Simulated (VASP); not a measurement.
# GaAs (F-43m) in VASP: G0W0 quasiparticle levels with PBE

Aim: the G0W0 quasiparticle levels of GaAs with PBE.

Everything below comes from runs of VASP 6.6.1. Logs are shortened: lines on timing, memory, paths and dates and some standing lists are left out, and cuts for length are marked.

## Step 1: The cell of the first run

Symmetry: F-43m, No. 216, cubic system. The conventional cell has a = 5.666 Å, b = 5.666 Å, c = 5.666 Å, α = 90.00°, β = 90.00°, γ = 90.00°. Ga (site symmetry -43m) has 4 As at 2.45 Å within 3.2 Å. As (site symmetry -43m) has 4 Ga at 2.45 Å within 3.2 Å.

## Step 2: G0W0 quasiparticle levels, PBE

POSCAR

```
GaAs
1.0
    0.0000000000      2.8330831919      2.8330831919
    2.8330831919      0.0000000000      2.8330831919
    2.8330831919      2.8330831919      0.0000000000
Ga As
1 1
Direct
    0.0000000000      0.0000000000      0.0000000000
    0.2500000000      0.2500000000      0.2500000000
```

INCAR.step1

```
SYSTEM = GaAs
  PREC = Accurate
  ENCUT = 500
  EDIFF = 1E-8
  ISMEAR = 0
  SIGMA = 0.01
  LREAL = .False.
  LASPH = .True.
  NELM = 100
  ALGO = Normal
  LWAVE = .True.
  LCHARG = .False.
  GGA = PE
```

INCAR.step2

```
SYSTEM = GaAs
  PREC = Accurate
  ENCUT = 500
  EDIFF = 1E-8
  ISMEAR = 0
  SIGMA = 0.01
  LREAL = .False.
  LASPH = .True.
  NELM = 1
  ALGO = Exact
  LWAVE = .True.
  LCHARG = .False.
  GGA = PE
  NBANDS = 112
  LOPTICS = .True.
  ISTART = 1
```

INCAR.step3

```
SYSTEM = GaAs
  PREC = Accurate
  ENCUT = 500
  EDIFF = 1E-8
  ISMEAR = 0
  SIGMA = 0.01
  LREAL = .False.
  LASPH = .True.
  ALGO = EVGW0
  LWAVE = .False.
  LCHARG = .False.
  GGA = PE
  NELMGW = 1
  NBANDS = 112
  ENCUTGW = 100.0
  NOMEGA = 96
  PRECFOCK = Fast
  ISTART = 1
  NBANDSGW = 17
  OMEGAMAX = 20
```

KPOINTS

```
regular mesh
0
Gamma
  6 6 6
  0 0 0
```

Potentials or basis: VASP PAW PBE potentials, release 64 (Ga_d_GW, As_GW).

Launch:

```console
$ cat potpaw_PBE.64/Ga_d_GW/POTCAR potpaw_PBE.64/As_GW/POTCAR > POTCAR
$ cp INCAR.step1 INCAR
$ mpirun -np 1 vasp_std > vasp.out
$ cp INCAR.step2 INCAR
$ mpirun -np 1 vasp_std > vasp.out
$ cp INCAR.step3 INCAR
$ mpirun -np 1 vasp_std > vasp.out
```

OUTCAR:

```text
SYSTEM = GaAs
   PREC = Accurate
   ENCUT = 500
   EDIFF = 1E-8
   ISMEAR = 0
   LREAL = .False.
   LASPH = .True.
   GGA = PE
   NELMGW = 1
   ENCUTGW = 100.0
   PRECFOCK = Fast
   ISTART = 1

 ion  position               nearest neighbor table
   1  0.000  0.000  0.000-   2 2.45   2 2.45   2 2.45   2 2.45
   2  0.250  0.250  0.250-   1 2.45   1 2.45   1 2.45   1 2.45

  LATTYP: Found a face centered cubic cell.
 ALAT       =     5.6661663838

  Lattice vectors:

 A1 = (   0.0000000000,   2.8330831919,   2.8330831919)
 A2 = (   2.8330831919,   0.0000000000,   2.8330831919)
 A3 = (   2.8330831919,   2.8330831919,   0.0000000000)

Analysis of symmetry for initial positions (statically):
=====================================================================
 Subroutine PRICEL returns:
 Original cell was already a primitive cell.

 Routine SETGRP: Setting up the symmetry group for a
 face centered cubic supercell.

 Subroutine GETGRP returns: Found 24 space group operations
 (whereof 24 operations were pure point group operations)
 out of a pool of 48 trial point group operations.

The static configuration has the point symmetry T_d .

Analysis of symmetry for dynamics (positions and initial velocities):
=====================================================================
 Subroutine PRICEL returns:
 Original cell was already a primitive cell.

 Routine SETGRP: Setting up the symmetry group for a
 face centered cubic supercell.

 Subroutine GETGRP returns: Found 24 space group operations
 (whereof 24 operations were pure point group operations)
 out of a pool of 48 trial point group operations.

The dynamic configuration has the point symmetry T_d .

 Subroutine INISYM returns: Found 24 space group operations
 (whereof 24 operations are pure point group operations),
 and found     1 'primitive' translations

----------------------------------------------------------------------------------------

                                     Primitive cell

  volume of cell :      45.4787

  direct lattice vectors                    reciprocal lattice vectors
     0.000000000  2.833083192  2.833083192    -0.176486169  0.176486169  0.176486169
     2.833083192  0.000000000  2.833083192     0.176486169 -0.176486169  0.176486169
     2.833083192  2.833083192  0.000000000     0.176486169  0.176486169 -0.176486169

  length of vectors
     4.006584673  4.006584673  4.006584673     0.305683012  0.305683012  0.305683012

  position of ions in fractional coordinates (direct lattice)
     0.000000000  0.000000000  0.000000000
     0.250000000  0.250000000  0.250000000

  ion indices of the primitive-cell ions
   primitive index   ion index
                 1           1
                 2           2

----------------------------------------------------------------------------------------

 KPOINTS: regular mesh

Automatic generation of k-mesh.
 Grid dimensions read from file:
 generate k-points for:    6    6    6

 Generating k-lattice:

  Cartesian coordinates                     Fractional coordinates (reciprocal lattice)
    -0.029414362  0.029414362  0.029414362     0.166666667  0.000000000  0.000000000
     0.029414362 -0.029414362  0.029414362     0.000000000  0.166666667  0.000000000
     0.029414362  0.029414362 -0.029414362     0.000000000  0.000000000  0.166666667

  Length of vectors
     0.050947169  0.050947169  0.050947169

  Shift w.r.t. Gamma in fractional coordinates (k-lattice)
     0.000000000  0.000000000  0.000000000

 Subroutine IBZKPT returns following result:
 ===========================================

 Found     16 irreducible k-points:

 Following reciprocal coordinates:
            Coordinates               Weight
  0.000000  0.000000  0.000000      1.000000
  0.166667  0.000000  0.000000      8.000000
  0.333333  0.000000  0.000000      8.000000
  0.500000  0.000000  0.000000      4.000000
  0.166667  0.166667  0.000000      6.000000
  0.333333  0.166667  0.000000     24.000000
[... 8 lines left out ...]
 -0.333333  0.333333  0.166667     24.000000
 -0.333333  0.500000  0.166667     12.000000
   k-points           NKPTS =     16   k-points in BZ     NKDIM =    216   number of bands    NBANDS=    112
   number of dos      NEDOS =    301   number of ions     NIONS =      2
   total plane-waves  NPLWV =  27000
   dimension x,y,z NGX =    30 NGY =   30 NGZ =   30
   dimension x,y,z NGXF=    60 NGYF=   60 NGZF=   60
   ions per type =               1   1
   NGX,Y,Z   is equivalent  to a cutoff of  12.45, 12.45, 12.45 a.u.
   NGXF,Y,Z  is equivalent  to a cutoff of  24.90, 24.90, 24.90 a.u.
 SYSTEM =  GaAs
   PREC   = accura    normal or accurate (medium, high low for compatibility)
   ISTART =      1    job   : 0-new  1-cont  2-samecut
   ICHARG =      0    charge: 1-file 2-atom 10-const
   ISPIN  =      1    spin polarized calculation?
   LNONCOLLINEAR =      F non collinear calculations
   LSORBIT =      F    spin-orbit coupling
   LASPH  =      T    aspherical Exc in radial PAW
   ENCUT  =  500.0 eV  36.75 Ry    6.06 a.u.   7.30  7.30  7.30*2*pi/ulx,y,z
   NELM   =     60;   NELMIN=  2; NELMDL=  0     # of ELM steps
   EDIFF  = 0.1E-07   stopping-criterion for ELM
   LREAL  =      F    real-space projection
   EDIFFG = 0.1E-06   stopping-criterion for IOM
   NSW    =      0    number of steps for IOM
   IBRION =     -1    ionic relax: 0-MD 1-quasi-New 2-CG
   NFREE  =      0    steps in history (QN), initial steepest desc. (CG)
   ISIF   =      0    stress and relaxation
   ISYM   =      3    0-nonsym 1-usesym 2-fastsym
   POTIM  = 0.5000    time-step for ionic-motion
   TEBEG  =    0.0;   TEEND  =   0.0 temperature during run
   PSTRESS=    0.0 pullay stress
   NELECT =      18.0000    total number of electrons
   NUPDOWN=      -1.0000    fix difference up-down
   EMIN   =  10.00;   EMAX   =-10.00  energy-range for DOS
   EFERMI =   0.00;   METHOD = LEGACY
   ISMEAR =     0;   SIGMA  =   0.01  broadening in eV -4-tet -1-fermi 0-gaus
   EFERMI_NEDOS =   21; number of points for ismear=-14 and -15
   IALGO  =     38    algorithm
   IMIX   =      4    mixing-type and parameters
     AMIX     =   0.40;   BMIX     =  1.00
     AMIX_MAG =   1.60;   BMIX_MAG =  1.00
  volume/ion in A,a.u.               =      22.74       153.45
  Fermi-wavevector in a.u.,A,eV,Ry     =   1.201978  2.271408 19.657016  1.444750
  Thomas-Fermi vector in A             =   2.337772
   LORBIT       =      0    0 simple, 1 ext, 2 COOP (PROOUT), +10 PAW based schemes
   GGA     = PE    functional components
   LHFCALC =     T    Hartree Fock is set to
   PRECFOCK=fast      Normal, Fast or Accurate (Low or Medium for compatibility)
   ENCUT4O =  -1.0   cutoff for four orbital integrals eV
   NKREDX  =     1    reduce k-point grid by
   NKREDY  =     1    reduce k-point grid by
   NKREDZ  =     1    reduce k-point grid by
   AEXX    =    1.0000 exact exchange contribution
   HFSCREEN=    0.0000 screening length (either q_TF or 0.3 A-1)
   HFSCREENC=   0.0000 screening length for correlation (either q_TF or 0.3 A-1)
   ENCUTFOCK=  -1.0 apply spherical cutoff to Coloumb kernel
   IVDW    =     0    specifies the selected vdW correction
   LEPSILON=     F    determine dielectric tensor
   LRPA    =     F    only Hartree local field effects (RPA)
   LRPAFORCE           =     F    calculate RPA forces
   ENCUTGW             = 100.0    cutoff for response function in eV
   ENCUTGWSOFT         =  80.0    soft cutoff for Coulomb kernel in GW response function in eV
   ENCUTLF             =  -1.0    cutoff for local field effects
   NELMGW              =     1    number of iterations in solving QP/BSE equation
   NELMHF              =     1    number of iterations in the inner HF iteration
   NKREDLFX            =     1    NKREDLFY  =   1   NKREDLFZ  =   1
 non-spin polarized calculation
 Gauss-broadening in eV      SIGMA  =   0.01
  energy-cutoff  :      500.00
  volume of cell :       45.48
 maximum number of plane-waves:      1167
 NGX is ok and might be reduce to    30
   NGX = 15   NGY = 15   NGZ = 15
 maximum number of plane-waves:       113
 NGX is ok and might be reduce to    16

 QP shifts <psi_nk| G(iteration)W_0 |psi_nk>: iteration 1
 for sc-GW calculations column KS-energies equals QP-energies in previous step
 and V_xc(KS)=  KS-energies - (<T + V_ion + V_H > + <T+V_H+V_ion>^1  + <V_x>^1)

 k-point   1 :       0.0000    0.0000    0.0000
  band No.  KS-energies  QP-energies   sigma(KS)   V_xc(KS)     V^pw_x(r,r')   Z            occupation Imag(sigma)

      1     -11.0086     -13.6220     -25.6471     -21.7122     -35.0593       0.6642       2.0000       0.2007
      2     -11.0086     -13.6220     -25.6471     -21.7122     -35.0593       0.6642       2.0000       0.2007
      3     -11.0086     -13.6220     -25.6471     -21.7122     -35.0593       0.6642       2.0000       0.2007
      4     -10.9315     -13.5727     -25.7785     -21.8130     -35.1647       0.6661       2.0000       0.1688
      5     -10.9315     -13.5727     -25.7785     -21.8130     -35.1647       0.6661       2.0000       0.1688
      6      -8.8853      -9.1297     -11.5254     -11.1277     -18.0927       0.6146       2.0000       0.8980
[... 9 lines left out ...]
     16      13.8764      13.8397      -9.8388      -9.7895      -4.4878       0.7456       0.0000      -0.3192
     17      15.3177      15.1418      -7.9514      -7.7140      -2.2399       0.7414       0.0000      -0.4231

 k-point   2 :       0.1667    0.0000    0.0000
  band No.  KS-energies  QP-energies   sigma(KS)   V_xc(KS)     V^pw_x(r,r')   Z            occupation Imag(sigma)

      1     -11.0305     -13.6083     -25.4729     -21.5858     -34.8678       0.6632       2.0000       0.2090
      2     -11.0030     -13.6180     -25.6609     -21.7242     -35.0746       0.6642       2.0000       0.2001
      3     -11.0030     -13.6180     -25.6609     -21.7242     -35.0746       0.6642       2.0000       0.2001
      4     -10.9317     -13.5705     -25.7768     -21.8123     -35.1645       0.6656       2.0000       0.1689
      5     -10.9317     -13.5705     -25.7768     -21.8123     -35.1645       0.6656       2.0000       0.1689
      6      -8.5682      -8.8447     -11.7541     -11.3133     -18.2184       0.6273       2.0000       0.8798
[... 9 lines left out ...]
     16      12.8127      12.7053      -9.1368      -8.9934      -3.9513       0.7485       0.0000      -0.2738
     17      14.5961      14.4029      -7.8983      -7.6392      -2.3106       0.7458       0.0000      -0.3934

 k-point   3 :       0.3333    0.0000    0.0000
  band No.  KS-energies  QP-energies   sigma(KS)   V_xc(KS)     V^pw_x(r,r')   Z            occupation Imag(sigma)

      1     -11.0686     -13.5991     -25.2310     -21.4104     -34.6033       0.6623       2.0000       0.2208
      2     -10.9933     -13.6107     -25.6819     -21.7412     -35.0956       0.6642       2.0000       0.1983
      3     -10.9933     -13.6107     -25.6819     -21.7412     -35.0956       0.6642       2.0000       0.1983
      4     -10.9297     -13.5693     -25.7817     -21.8180     -35.1742       0.6659       2.0000       0.1695
      5     -10.9297     -13.5693     -25.7817     -21.8180     -35.1742       0.6659       2.0000       0.1695
      6      -7.7499      -8.0704     -12.2198     -11.7292     -18.3961       0.6534       2.0000       0.8188
[... 9 lines left out ...]
     16      13.4276      13.3566      -9.3872      -9.2915      -3.9628       0.7419       0.0000      -0.3363
     17      17.2172      17.2773      -9.3906      -9.4733      -3.0538       0.7263       0.0000      -0.6562

 k-point   4 :       0.5000    0.0000    0.0000
  band No.  KS-energies  QP-energies   sigma(KS)   V_xc(KS)     V^pw_x(r,r')   Z            occupation Imag(sigma)

      1     -11.0859     -13.5991     -25.1429     -21.3463     -34.5072       0.6620       2.0000       0.2257
      2     -10.9898     -13.6090     -25.6874     -21.7453     -35.0995       0.6644       2.0000       0.1973
      3     -10.9898     -13.6090     -25.6874     -21.7453     -35.0995       0.6644       2.0000       0.1973
      4     -10.9276     -13.5688     -25.7889     -21.8255     -35.1854       0.6664       2.0000       0.1702
      5     -10.9276     -13.5688     -25.7889     -21.8255     -35.1854       0.6664       2.0000       0.1702
      6      -7.1412      -7.4674     -12.6058     -12.1154     -18.5760       0.6649       2.0000       0.7554
[... 205 lines left out ...]
      2     -10.9821     -13.6072     -25.7128     -21.7642     -35.1269       0.6648       2.0000       0.1945
      3     -10.9754     -13.6008     -25.7244     -21.7775     -35.1436       0.6652       2.0000       0.1962
      4     -10.9416     -13.5704     -25.7429     -21.7850     -35.1289       0.6642       2.0000       0.1703
      5     -10.9255     -13.5668     -25.7871     -21.8253     -35.1828       0.6667       2.0000       0.1685
      6      -7.0946      -7.4099     -12.4639     -11.9904     -18.4074       0.6658       2.0000       0.7598
[... 9 lines left out ...]
     16      16.8505      16.9012      -9.6158      -9.6851      -3.3746       0.7311       0.0000      -0.6514
     17      17.4823      17.3722      -8.4941      -8.3448      -2.5291       0.7375       0.0000      -0.5692

 k-point  15 :      -0.3333    0.3333    0.1667
  band No.  KS-energies  QP-energies   sigma(KS)   V_xc(KS)     V^pw_x(r,r')   Z            occupation Imag(sigma)

      1     -11.0990     -13.5995     -25.1200     -21.3368     -34.4922       0.6609       2.0000       0.2280
      2     -10.9816     -13.6085     -25.7144     -21.7645     -35.1271       0.6651       2.0000       0.1930
      3     -10.9705     -13.5983     -25.7330     -21.7853     -35.1529       0.6656       2.0000       0.1954
      4     -10.9391     -13.5726     -25.7555     -21.7948     -35.1443       0.6649       2.0000       0.1700
      5     -10.9279     -13.5650     -25.7800     -21.8186     -35.1748       0.6657       2.0000       0.1685
      6      -6.5975      -6.9053     -12.7695     -12.3134     -18.5461       0.6750       2.0000       0.7056
[... 9 lines left out ...]
     16      16.4534      16.5195     -10.1950     -10.2847      -3.9666       0.7363       0.0000      -0.6430
     17      17.1200      17.0286      -8.4954      -8.3713      -2.5008       0.7368       0.0000      -0.5711

 k-point  16 :      -0.3333    0.5000    0.1667
  band No.  KS-energies  QP-energies   sigma(KS)   V_xc(KS)     V^pw_x(r,r')   Z            occupation Imag(sigma)

      1     -11.1079     -13.6033     -25.1075     -21.3268     -34.4791       0.6600       2.0000       0.2278
      2     -10.9736     -13.6033     -25.7385     -21.7856     -35.1558       0.6652       2.0000       0.1931
      3     -10.9645     -13.5926     -25.7373     -21.7888     -35.1547       0.6656       2.0000       0.1932
      4     -10.9459     -13.5758     -25.7419     -21.7831     -35.1299       0.6643       2.0000       0.1723
      5     -10.9245     -13.5644     -25.7866     -21.8255     -35.1833       0.6665       2.0000       0.1678
      6      -6.3678      -6.6589     -12.8470     -12.4180     -18.5515       0.6786       2.0000       0.6851
[... 9 lines left out ...]
     16      17.0534      17.0399      -9.5817      -9.5634      -3.4749       0.7348       0.0000      -0.6373
     17      17.3070      17.3736      -9.8149      -9.9059      -3.5410       0.7318       0.0000      -0.6503
```

It took 23 min on 1 thread of Intel Xeon 6975P-C (Granite Rapids), shared host; peak memory 0.78 GiB.

Results:

```
Quasiparticle gap                                   : 1.34 eV
Least direct quasiparticle gap                      : 1.34 eV
Band gap of the starting levels on the mesh         : 0.46 eV
Least direct gap of the starting levels on the mesh : 0.46 eV
```

Caveat: bands, screening cutoff and mesh are small and nothing is extrapolated, so the quasiparticle values aren't converged.
